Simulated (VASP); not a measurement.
# Mg3Sb2: single point with PBE

Crystal: Mg3Sb2.

```
CELL_PARAMETERS angstrom
4.67187 0.00000 0.00000
-2.33593 4.04595 0.00000
0.00000 0.00000 7.38608
ATOMIC_POSITIONS crystal
Sb 0.66667 0.33333 0.76500
Sb 0.33333 0.66667 0.23500
Mg 0.00000 0.00000 0.00000
Mg 0.66667 0.33333 0.37000
Mg 0.33333 0.66667 0.63000
```

This cell differs from its parent crystal: volume scaled by 1.06.

```
Program             : VASP 6.6.1
Task                : single point
Functional          : PBE
Potentials or basis : VASP PAW PBE potentials, release 64 (Sb, Mg)
Cutoff              : 600 eV
k mesh              : 7 × 7 × 4
Occupations         : fermi-dirac, width 0.05 eV
Spin                : no spin polarisation
```

The pressure is -1.5 GPa. The largest force is 0.304 eV/Å and the band gap on the k mesh is 0.26 eV, indirect (least direct gap 0.86 eV).

Forces on the atoms (eV/Å):
```
Sb   0.000  0.000  0.304
Sb   0.000  0.000 -0.304
Mg   0.000  0.000  0.000
Mg   0.000  0.000 -0.126
Mg   0.000  0.000  0.126
```

Stress tensor (GPa, compression positive):
```
-1.74  0.00  0.00
 0.00 -1.74  0.00
 0.00  0.00 -1.06
```

Levels at points of the mesh, in eV from the valence-band top:
| k point | band 6 | band 7 | band 8 | band 9 | band 10 | band 11 |
| --- | --- | --- | --- | --- | --- | --- |
| (0.00, 0.00, 0.00) | -0.29 | -0.29 | 0.00 | 0.86 | 1.21 | 3.10 |
| (0.00, 0.00, 0.50) | -0.73 | -0.55 | -0.55 | 1.74 | 1.76 | 2.80 |

It took 51 s on 1 thread of Intel(R) Xeon(R) 6975P-C (Granite Rapids) (shared host), peak memory 0.32 GiB.

Caveat: spin-orbit coupling is left out, which moves the levels of the heavy elements. A k mesh can miss the band edges.
